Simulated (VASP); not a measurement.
Set up this calculation in VASP 6.6.1, as the native input.

```yaml
Task: single point
Functional: PBEsol
Potentials_or_basis: VASP PAW PBE potentials, release 64 (Rh_pv)
Cutoff: 500 eV
k_mesh: 11 × 11 × 3
Occupations: methfessel-paxton, width 0.1 eV
Spin: no spin polarisation
Dipole_correction: no
Further_INCAR_settings: ALGO = Normal; EDIFF = 1e-06; NBANDS = 38
```

The structure of Rh lies in POSCAR:

```
Rh
1.0
    2.6917450000      0.0000000000      0.0000000000
   -1.3458720000      2.3311190000      0.0000000000
    0.0000000000      0.0000000000      8.7980700000
Rh
4
Direct
    0.0000000000      0.0000000000      0.0000000000
    0.3333333333      0.6666666667      0.2500000000
    0.0000000000      0.0000000000      0.5000000000
    0.6666666667      0.3333333333      0.7500000000
```

This isn't the form of Rh at room conditions, which is fcc.

The input as run:

INCAR

```
PREC = Accurate
ENCUT = 500
EDIFF = 1E-6
ISMEAR = 1
SIGMA = 0.1
LREAL = F
LASPH = T
NELM = 120
ALGO = Normal
ISIF = 2
LWAVE = F
LCHARG = T
GGA = PS
LELF = T
LVHAR = T
NBANDS = 38
GGA_COMPAT = F
```

KPOINTS

```
Automatic mesh
0
Gamma
  11 11 3
```

Potentials or basis: VASP PAW PBE potentials, release 64 (Rh_pv).

Command:

```bash
$ cat potpaw_PBE.64/Rh_pv/POTCAR > POTCAR
$ mpirun -np 1 vasp_std > vasp.out
```

It gave:

```json
{
 "Pressure": "-5.7 GPa",
 "Band gap on the k mesh": "zero (bands 30 and 31 overlap by 1.64 eV)"
}
```

Caveat: the cell stands under tension; the PAW data sets were made with another functional, which shifts forces and pressure a little.

Wall time 46 s on 1 thread of Intel Xeon 8481C (shared host), peak memory 0.19 GiB.
